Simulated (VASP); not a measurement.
# C (Fd-3m) in VASP: further runs

C is run at these levels: PBE; tasks: single point, relaxation of cell and atoms.

All numbers are computed with VASP 6.6.1; they aren't measurements. Logs are shortened: lines on timing, memory, paths and dates and some standing lists are left out, and cuts for length are marked.

## 1. The cell of the first run

The structure is cubic, space group Fd-3m (No. 227). The conventional cell has a = 3.565 Å, b = 3.565 Å, c = 3.565 Å, α = 90.00°, β = 90.00°, γ = 90.00°. Within 2.1 Å of C (site symmetry -43m) lie 4 C at 1.54 Å.

## 2. Single point, PBE

Input file INCAR:

```
SYSTEM = C
PREC = Accurate
ENCUT = 600
EDIFF = 1E-6
ISMEAR = 0
SIGMA = 0.02
LREAL = .False.
LASPH = .True.
NELM = 120
ALGO = Normal
ISIF = 2
LWAVE = .False.
LCHARG = .False.
GGA = PE
NBANDS = 11
GGA_COMPAT = .False.
```

Input file KPOINTS:

```
Automatic mesh
0
Gamma
  18 18 18
  0 0 0
```

Input file POSCAR:

```
C
1.0
    0.0000000000      1.7825275635      1.7825275635
    1.7825275635      0.0000000000      1.7825275635
    1.7825275635      1.7825275635      0.0000000000
C
2
Direct
    0.0000000000      0.0000000000      0.0000000000
    0.2500000000      0.2500000000      0.2500000000
```

Potentials or basis: VASP PAW PBE potentials, release 64 (C).

Started as:

```bash
$ cat potpaw_PBE.64/C/POTCAR > POTCAR
$ mpirun -np 1 vasp_std > vasp.out
```

OUTCAR:

```text
SYSTEM = C
   PREC = Accurate
   ENCUT = 600
   EDIFF = 1E-6
   ISMEAR = 0
   LREAL = .False.
   LASPH = .True.
   NELM = 120
   ISIF = 2
   GGA = PE

 ion  position               nearest neighbor table
   1  0.000  0.000  0.000-   2 1.54   2 1.54   2 1.54   2 1.54
   2  0.250  0.250  0.250-   1 1.54   1 1.54   1 1.54   1 1.54

  LATTYP: Found a face centered cubic cell.
 ALAT       =     3.5650551270

  Lattice vectors:

 A1 = (   0.0000000000,   1.7825275635,   1.7825275635)
 A2 = (   1.7825275635,   0.0000000000,   1.7825275635)
 A3 = (   1.7825275635,   1.7825275635,   0.0000000000)

Analysis of symmetry for initial positions (statically):
=====================================================================
 Subroutine PRICEL returns:
 Original cell was already a primitive cell.

 Routine SETGRP: Setting up the symmetry group for a
 face centered cubic supercell.

 Subroutine GETGRP returns: Found 48 space group operations
 (whereof 24 operations were pure point group operations)
 out of a pool of 48 trial point group operations.

The static configuration has the point symmetry T_d .
 The point group associated with its full space group is O_h .

Analysis of symmetry for dynamics (positions and initial velocities):
=====================================================================
 Subroutine PRICEL returns:
 Original cell was already a primitive cell.

 Routine SETGRP: Setting up the symmetry group for a
 face centered cubic supercell.

 Subroutine GETGRP returns: Found 48 space group operations
 (whereof 24 operations were pure point group operations)
 out of a pool of 48 trial point group operations.

The dynamic configuration has the point symmetry T_d .
 The point group associated with its full space group is O_h .

 Subroutine INISYM returns: Found 48 space group operations
 (whereof 24 operations are pure point group operations),
 and found     1 'primitive' translations

----------------------------------------------------------------------------------------

                                     Primitive cell

  volume of cell :      11.3276

  direct lattice vectors                    reciprocal lattice vectors
     0.000000000  1.782527563  1.782527563    -0.280500571  0.280500571  0.280500571
     1.782527563  0.000000000  1.782527563     0.280500571 -0.280500571  0.280500571
[... 91 lines left out ...]
   ISIF   =      2    stress and relaxation
   ISYM   =      2    0-nonsym 1-usesym 2-fastsym
   POTIM  = 0.5000    time-step for ionic-motion
   TEBEG  =    0.0;   TEEND  =   0.0 temperature during run
   PSTRESS=    0.0 pullay stress
   NELECT =       8.0000    total number of electrons
   NUPDOWN=      -1.0000    fix difference up-down
   EMIN   =  10.00;   EMAX   =-10.00  energy-range for DOS
   EFERMI =   0.00;   METHOD = LEGACY
   ISMEAR =     0;   SIGMA  =   0.02  broadening in eV -4-tet -1-fermi 0-gaus
   EFERMI_NEDOS =   21; number of points for ismear=-14 and -15
   IALGO  =     38    algorithm
   IMIX   =      4    mixing-type and parameters
     AMIX     =   0.40;   BMIX     =  1.00
     AMIX_MAG =   1.60;   BMIX_MAG =  1.00
  volume/ion in A,a.u.               =       5.66        38.22
  Fermi-wavevector in a.u.,A,eV,Ry     =   1.457892  2.755016 28.918475  2.125448
  Thomas-Fermi vector in A             =   2.574640
   LORBIT       =      0    0 simple, 1 ext, 2 COOP (PROOUT), +10 PAW based schemes
   GGA     = PE    functional components
   LHFCALC =     F    Hartree Fock is set to
   AEXX    =    0.0000 exact exchange contribution
   IVDW    =     0    specifies the selected vdW correction
   LEPSILON=     F    determine dielectric tensor
   LRPA    =     F    only Hartree local field effects (RPA)
 non-spin polarized calculation
 Gauss-broadening in eV      SIGMA  =   0.02
  energy-cutoff  :      600.00
  volume of cell :       11.33
 maximum number of plane-waves:       388
   NGX =  9   NGY =  9   NGZ =  9

 number of electron       7.9999999 magnetization

 Free energy of the ion-electron system (eV)
  ---------------------------------------------------
  ext. energy  EPLUGINS =         0.00000000
  ---------------------------------------------------
  free energy    TOTEN  =       -18.18977565 eV

  energy without entropy =      -18.18977565  energy(sigma->0) =      -18.18977565

 E-fermi :   9.9835     XC(G=0): -13.2578

 val. band max:        9.7490204406   @ k =   0.0000   0.0000   0.0000
 cond. band min:      13.9005964428   @ k =   0.3889   0.3889   0.0000
 fundamental gap:      4.1515760022
 Fermi energy:         9.9834615985

 k-point     1 :       0.0000    0.0000    0.0000
  band No.  band energies     occupation
      1     -11.7465      2.00000
      2       9.7490      2.00000
      3       9.7490      2.00000
      4       9.7490      2.00000
      5      15.3432      0.00000
      6      15.3432      0.00000
      7      15.3432      0.00000
      8      23.1128      0.00000
      9      29.0622      0.00000
     10      36.3008      0.00000
     11      36.3008      0.00000
[... 309 lines left out ...]
 k-point    24 :      -0.2222    0.0556    0.0000
  band No.  band energies     occupation
      1     -10.0785      2.00000
      2       3.5030      2.00000
      3       7.2920      2.00000
      4       8.3983      2.00000
      5      17.1444      0.00000
      6      17.9651      0.00000
      7      18.0677      0.00000
      8      24.1276      0.00000
      9      30.5506      0.00000
     10      31.0171      0.00000
     11      32.9720      0.00000

 [... further k-points ...]

------------------------ aborting loop because EDIFF is reached ----------------------------------------

  FORCE on cell =-STRESS in cart. coord.  units (eV):
  Direction    XX          YY          ZZ          XY          YZ          ZX
  --------------------------------------------------------------------------------------
  -------------------------------------------------------------------------------------
  Total        0.1701236      0.1701236      0.1701236      0.0000000      0.0000000      0.0000000
  in kB       24.0622561     24.0622561     24.0622561      0.0000000      0.0000000      0.0000000
  external PRESSURE =      24.0622561 kB  Pullay stress =       0.0000000 kB

 VOLUME and BASIS-vectors are now :
 -----------------------------------------------------------------------------
  energy-cutoff  :      600.00
  volume of cell :       11.33
      direct lattice vectors                 reciprocal lattice vectors
     0.000000000  1.782527563  1.782527563    -0.280500571  0.280500571  0.280500571
     1.782527563  0.000000000  1.782527563     0.280500571 -0.280500571  0.280500571
     1.782527563  1.782527563  0.000000000     0.280500571  0.280500571 -0.280500571

 POSITION                                       TOTAL-FORCE (eV/Angst)
 -----------------------------------------------------------------------------------
      0.00000      0.00000      0.00000         0.000000      0.000000      0.000000
      0.89126      0.89126      0.89126        -0.000000     -0.000000     -0.000000
 -----------------------------------------------------------------------------------
    total drift:                                0.000000      0.000000      0.000000

  FREE ENERGIE OF THE ION-ELECTRON SYSTEM (eV)
  ---------------------------------------------------
  free  energy   TOTEN  =       -18.1897756465 eV

  energy  without entropy=      -18.1897756465  energy(sigma->0) =      -18.18977565
```

stdout:

```text
POSCAR found type information on POSCAR C
 POSCAR found :  1 types and       2 ions
 scaLAPACK will be used
 LDA part: xc-table for (Slater+PW92), standard interpolation
 POSCAR, INCAR and KPOINTS ok, starting setup
 FFT: planning ... GRIDC
 FFT: planning ... GRID_SOFT
 FFT: planning ... GRID
 WAVECAR not read
 entering main loop
```

It took 11 s on 1 thread of Intel Xeon 8481C, shared host; peak memory 0.13 GiB.

What came out:

| Item | Value |
| --- | --- |
| Free energy | -18.1898 eV |
| Pressure | 2.4 GPa |
| Band gap on the k mesh | 4.15 eV (least direct gap 5.59 eV) |

Levels at points of the mesh, in eV from the valence-band top:
```
           k point  band 1  band 2  band 3  band 4  band 5  band 6  band 7  band 8
(0.00, 0.00, 0.00)  -21.50    0.00    0.00    0.00    5.59    5.59    5.59   13.36
(0.50, 0.00, 0.00)  -15.71  -13.39   -2.80   -2.80    8.46    8.46    8.87   15.71
(0.50, 0.50, 0.00)  -12.77  -12.77   -6.31   -6.31    4.76    4.76   16.83   16.83
```

## 3. Relaxation of cell and atoms, PBE, target pressure 2.4 GPa, at which the enthalpy is minimised

This run uses another cell than the first one, of 5.64 Å³/atom.

Input file INCAR:

```
SYSTEM = C
PREC = Accurate
ENCUT = 600
EDIFF = 1E-7
ISMEAR = 0
SIGMA = 0.02
LREAL = .FALSE.
LASPH = .TRUE.
NELM = 120
ALGO = Normal
ISIF = 3
LWAVE = .FALSE.
LCHARG = .FALSE.
GGA = PE
IBRION = 2
NSW = 70
EDIFFG = -0.004
PSTRESS = 24.0
GGA_COMPAT = .FALSE.
NELMIN = 4
```

Input file KPOINTS:

```
regular mesh
0
G
  18 18 18
  0 0 0
```

Input file POSCAR:

```
C
1.0
    0.0000000000      1.7803952785      1.7803952785
    1.7803952785      0.0000000000      1.7803952785
    1.7803952785      1.7803952785      0.0000000000
C
2
Direct
    0.0000000000      0.0000000000      0.0000000000
    0.2500000000      0.2500000000      0.2500000000
```

Potentials or basis: VASP PAW PBE potentials, release 64 (C).

Started as:

```bash
$ cat potpaw_PBE.64/C/POTCAR > POTCAR
$ mpirun -np 1 vasp_std > vasp.out
```

It took 18 s on 1 thread of Intel Xeon 8481C, shared host; peak memory 0.13 GiB.

Results (log left out):

| Quantity | Value |
| --- | --- |
| Free energy | -18.1896 eV |
| Relaxed volume | 5.66 Å³/atom |
| Relaxed cell | a = 2.521 Å, b = 2.521 Å, c = 2.521 Å, α = 60.00°, β = 60.00°, γ = 60.00° |
| Space group after relaxing (to 0.1 Å) | Fd-3m (No. 227) |
| Energy change on relaxing (the run minimises the enthalpy) | -0.4 meV/atom |
| Ionic steps | 3 |
| Pressure after relaxing | 2.4 GPa |
| Band gap on the k mesh | 4.15 eV (least direct gap 5.59 eV) |

The path:
| step | energy change (eV) | largest force (eV/Å) | pressure (GPa) | volume (Å³) |
| --- | --- | --- | --- | --- |
| 1 | 0.0000 | 0.0000 | 4.01 | 11.29 |
| 2 | -0.0013 | 0.0000 | 0.40 | 11.38 |
| 3 | -0.0008 | 0.0000 | 2.41 | 11.33 |

Final structure:
```xyz
2
Lattice="0.0000 1.7825 1.7825 1.7825 0.0000 1.7825 1.7825 1.7825 0.0000" Properties=species:S:1:pos:R:3 pbc="T T T"
C     0.0000    0.0000    0.0000
C     0.8913    0.8913    0.8913
```

Levels at points of the mesh, in eV from the valence-band top:
```
           k point  band 1  band 2  band 3  band 4  band 5  band 6  band 7  band 8
(0.00, 0.00, 0.00)  -21.50    0.00    0.00    0.00    5.59    5.59    5.59   13.36
(0.50, 0.00, 0.00)  -15.71  -13.39   -2.80   -2.80    8.46    8.46    8.87   15.71
(0.50, 0.50, 0.00)  -12.77  -12.77   -6.31   -6.31    4.76    4.76   16.82   16.82
```

Caveat: the cell is relaxed towards a set pressure, so the run minimises the enthalpy, not the energy. Zero-point motion and thermal expansion aren't in these numbers.

## 4. Single point, PBE

This run uses another cell than the first one, of 5.64 Å³/atom.

Input file INCAR:

```
SYSTEM = C
ALGO = Normal ; EDIFF = 1E-6
ENCUT = 600 ; GGA = PE
GGA_COMPAT = .FALSE. ; ISIF = 2
ISMEAR = 0 ; LASPH = .TRUE.
LCHARG = .FALSE. ; LREAL = .FALSE.
LWAVE = .FALSE. ; NBANDS = 11
NELM = 120 ; PREC = Accurate
SIGMA = 0.02
```

Input file KPOINTS:

```
k-points
0
G
  12 12 12
  0 0 0
```

POSCAR is that of step 3.

Started as:

```bash
$ cat potpaw_PBE.64/C/POTCAR > POTCAR
$ mpirun -np 1 vasp_std > vasp.out
```

Run time: 9.3 s. Hardware: 1 thread of Intel Xeon 8481C, shared host; peak memory 0.12 GiB.

Results (log left out):

* Free energy: -18.1888 eV
* Pressure: 4.0 GPa
* Band gap on the k mesh: 4.16 eV (least direct gap 5.60 eV)

Levels at points of the mesh, in eV from the valence-band top:
| k point | band 1 | band 2 | band 3 | band 4 | band 5 | band 6 | band 7 | band 8 |
| --- | --- | --- | --- | --- | --- | --- | --- | --- |
| (0.00, 0.00, 0.00) | -21.54 | 0.00 | 0.00 | 0.00 | 5.60 | 5.60 | 5.60 | 13.45 |
| (0.50, 0.00, 0.00) | -15.74 | -13.43 | -2.81 | -2.81 | 8.48 | 8.48 | 8.92 | 15.74 |
| (0.50, 0.50, 0.00) | -12.80 | -12.80 | -6.33 | -6.33 | 4.77 | 4.77 | 16.88 | 16.88 |

Caveat: the cell stands under pressure. As with any semilocal functional, this PBE gap is likely too small.

## 5. Summary

| task | cell | k mesh | gap on the mesh (eV) | pressure (GPa) |
| --- | --- | --- | --- | --- |
| single point | a = 2.521 Å, angles 60.0°, 2 atoms | 18 × 18 × 18 | 4.15 | 2.4 |
| relaxation of cell and atoms | relaxed to 2.4 GPa from a = 2.518 Å, angles 60.0°, 2 atoms | 18 × 18 × 18 | 4.15 | 2.4 |
| single point | a = 2.518 Å, angles 60.0°, 2 atoms | 12 × 12 × 12 | 4.16 | 4.0 |

Alike in all rows: level PBE; potentials or basis VASP PAW PBE potentials, release 64 (C); no spin polarisation; cutoff (eV) 600; smearing gaussian 0.02 eV.

Caveats: the cell is relaxed towards a set pressure, so the run minimises the enthalpy, not the energy (at least some runs); the cell stands under pressure (at least some runs).

Total energies depend on the potentials used, so only differences within one code and one set of settings carry meaning.
